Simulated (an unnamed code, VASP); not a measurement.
# One calculation of Ag, two programs

```
CELL_PARAMETERS angstrom
2.86631 0.00000 0.00000
1.43315 2.48230 0.00000
0.00000 0.00000 22.04199
ATOMIC_POSITIONS crystal
Ag 0.00000 0.00000 0.18147
Ag 0.33333 0.33333 0.28765
Ag 0.66667 0.66667 0.39382
Ag 0.00000 0.00000 0.50000
Ag 0.33333 0.33333 0.60618
Ag 0.66667 0.66667 0.71235
Ag 0.00000 0.00000 0.81853
```

Alike in both runs: task single point; functional PBEsol; k mesh 13 × 13 × 1; no spin polarisation.

```csv
,VASP,unnamed code
version,VASP 6.6.1,unnamed code
potentials or method,"VASP PAW PBE potentials, release 64 (Ag)","plane-wave PAW, scalar-relativistic"
plane-wave cutoff (eV),400,420
occupations,"methfessel-paxton of order 1, width 0.1 eV","cold, width 0.1 eV"
valence electrons in the cell,77,133
```

```tsv
	VASP	unnamed code	unnamed code less VASP
rms of the force components (eV/Å)	0.012	0.011	-0.0009
```

VASP's potentials were made for PBE, not for PBEsol. Atom by atom the forces differ by 0.002 eV/Å (rms over components). VASP's potentials hold 77 valence electrons a cell and the unnamed code's 133, so a difference there can come from the potentials and not from the codes. The unnamed code's warnings: vacuum density over bound.

Cost of the runs:

|  | VASP | unnamed code |
| --- | --- | --- |
| wall time | not given | 16 s |
| run on | 1 core | 2 threads |
| processor | Intel Xeon 8259CL | Intel Xeon at 2.3 GHz |
| launch command | `mpirun -np 1 vasp_std > vasp.out` | `dft run input.yaml --threads 2 --pin off --max-ram 4096MiB --backend cpu --events-out ev --progress --plain --runs-dir out` |

Each time is that of a single run on a host shared with other jobs, which can slow it. A run may also have computed things that aren't shown. The unnamed code was a development build.
